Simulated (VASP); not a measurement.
# PrScO: single point with PBE

The system is PrScO.

```
CELL_PARAMETERS angstrom
3.51887 0.00000 0.00000
0.00000 3.70523 0.00000
0.00000 0.00000 4.36080
ATOMIC_POSITIONS crystal
Pr 0.00000 0.00000 0.50000
Sc 0.50000 0.50000 0.00000
O 0.50000 0.50000 0.50000
```

The cell was built from a structure type or drawn by symmetry, and may not be a known phase.

```
Program                : VASP 6.6.1
Task                   : single point
Functional             : PBE
Potentials or basis    : VASP PAW PBE potentials, release 64 (Pr_3, Sc_sv, O), 4f in core
Cutoff                 : 600 eV
k mesh                 : 6 × 6 × 4
Occupations            : gaussian, width 0.1 eV
Spin                   : no spin polarisation
Dipole correction      : no
Mended                 : yes
Further INCAR settings : ALGO = Normal; EDIFF = 1e-06; NBANDS = 21
```

- Pressure: 2.0 GPa
- Band gap on the k mesh: zero (bands 14 and 15 overlap by 1.93 eV)

Stress tensor (GPa, compression positive):
```
 6.71  0.00  0.00
 0.00  2.10  0.00
 0.00  0.00 -2.70
```

Levels at points of the mesh, in eV from the Fermi level:
| k point | band 11 | band 12 | band 13 | band 14 | band 15 | band 16 | band 17 | band 18 |
| --- | --- | --- | --- | --- | --- | --- | --- | --- |
| (0.00, 0.00, 0.00) | -4.29 | -4.22 | -3.58 | -1.78 | 0.78 | 1.24 | 1.92 | 2.13 |
| (0.50, 0.00, 0.00) | -5.85 | -4.97 | -0.95 | -0.33 | 0.91 | 1.63 | 1.81 | 1.89 |
| (0.00, 0.50, 0.00) | -5.48 | -5.03 | -1.23 | -0.57 | 1.02 | 1.94 | 2.08 | 2.15 |
| (0.50, 0.50, 0.00) | -4.25 | -4.16 | -1.43 | -1.11 | -1.03 | 2.83 | 3.04 | 3.09 |
| (0.00, 0.00, 0.50) | -4.52 | -4.45 | -1.62 | -0.71 | 0.19 | 2.07 | 2.13 | 2.57 |
| (0.50, 0.00, 0.50) | -6.38 | -6.08 | -1.68 | 0.45 | 1.28 | 1.35 | 2.86 | 3.32 |
| (0.00, 0.50, 0.50) | -6.30 | -5.72 | -1.62 | 0.90 | 1.10 | 1.23 | 2.73 | 2.85 |
| (0.50, 0.50, 0.50) | -4.49 | -4.40 | -1.05 | -0.79 | 0.35 | 2.11 | 2.18 | 3.13 |

It took 57 s on 1 thread of Intel(R) Xeon(R) Platinum 8488C (Sapphire Rapids), with other jobs on the host, peak memory 0.23 GiB.

Caveat: the k points lie up to 0.36 Å⁻¹ apart, too coarse for converged energies and pressures of a metal; spin-orbit coupling is left out, which moves the levels of the heavy elements; the 4f electrons are frozen in the core, so they carry no moment and show no levels; the run has no spin polarisation. With open d or f shells a metallic result of PBE can be an artefact of self-interaction; +U or a hybrid may open a gap.
